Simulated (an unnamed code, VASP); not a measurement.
**One calculation of ZrSi2, two programs**

File INCAR:

```
SYSTEM = ZrSi2
ALGO = Normal
EDIFF = 1E-6
ENCUT = 520
GGA = PE
ISIF = 2
ISMEAR = -1
LASPH = .TRUE.
LCHARG = .TRUE.
LELF = .TRUE.
LREAL = .FALSE.
LVHAR = .TRUE.
LWAVE = .FALSE.
NBANDS = 29
NELM = 100
PREC = Accurate
SIGMA = 0.05
```

KPOINTS

```
k-points
0
G
  7 7 7
  0 0 0
```

The input POSCAR:

```
ZrSi2
1.0
    1.8652718808     -7.4162928127      0.0000000000
    1.8652718808      7.4162928127      0.0000000000
    0.0000000000      0.0000000000      3.6963185895
Zr Si
2 4
Direct
    0.1054000000      0.8946000000      0.2500000000
    0.8946000000      0.1054000000      0.7500000000
    0.7504000000      0.2496000000      0.2500000000
    0.2496000000      0.7504000000      0.7500000000
    0.4478000000      0.5522000000      0.2500000000
    0.5522000000      0.4478000000      0.7500000000
```

File input.yaml:

```yaml
crystal:
  lattice:
    - [1.8652718808, -7.4162928127, 0.0]
    - [1.8652718808, 7.4162928127, 0.0]
    - [0.0, 0.0, 3.6963185895]
  atoms:
    - { symbol: Zr, position: [0.1054, 0.8946, 0.25] }
    - { symbol: Zr, position: [0.8946, 0.1054, 0.75] }
    - { symbol: Si, position: [0.7504, 0.2496, 0.25] }
    - { symbol: Si, position: [0.2496, 0.7504, 0.75] }
    - { symbol: Si, position: [0.4478, 0.5522, 0.25] }
    - { symbol: Si, position: [0.5522, 0.4478, 0.75] }
hamiltonian:
  xc: pbe
  pseudopotentials: { kind: paw }
kpoints:
  mp_grid: { grid: [7, 7, 7] }
scf:
  occupations: { method: fermi_dirac, width: 0.05 }
output:
  forces: true
  stress: true
  eigenvalues: true
  write_density: true
  write_potential: true
  elf: true
  volumetric_format: npy
```

Alike in both runs: task single point; functional PBE; k mesh 7 × 7 × 7; occupations fermi-dirac, width 0.05 eV; no spin polarisation.

```csv
,VASP,unnamed code
version,VASP 6.6.1,unnamed code
potentials or method,"VASP PAW PBE potentials, release 64 (Zr_sv, Si)",unnamed-code PAW
plane-wave cutoff (eV),520,420
valence electrons in the cell,40,40
```

The unnamed code gave:

- gap on the k mesh at the Fermi level (eV): none
- pressure (GPa): -1.7
- traceless stress, the component that is largest in VASP (GPa): 0.81
- rms of the force components (eV/Å): 0.050

Task: Which values does VASP return?

Result: gap on the k mesh at the Fermi level (eV): none; pressure (GPa): -1.7; traceless stress, the component that is largest in VASP (GPa): 0.81; rms of the force components (eV/Å): 0.047.

Atom by atom the forces differ by 0.004 eV/Å (rms over components). A gap of «none» marks a metal or a gap that the smearing closes. The functional is the same, so the differences come from potentials, cutoffs and numerics.

How long it took:

|  | VASP | unnamed code |
| --- | --- | --- |
| wall time | not given | 5.6 s |
| run on | 1 core | 2 threads |
| processor | Intel Xeon Platinum 8259CL (Skylake/Cascade Lake) | Arm Neoverse V2 |
| launch command | `mpirun -np 1 vasp_std > vasp.out` | `dft run input.yaml --threads 2 --pin off --max-ram 5120MiB --backend cpu --events-out ev --progress --plain --runs-dir out` |

Each time is that of a single run on a shared host, so it is rough. A run may also have computed things that aren't shown. The unnamed code was a development build.
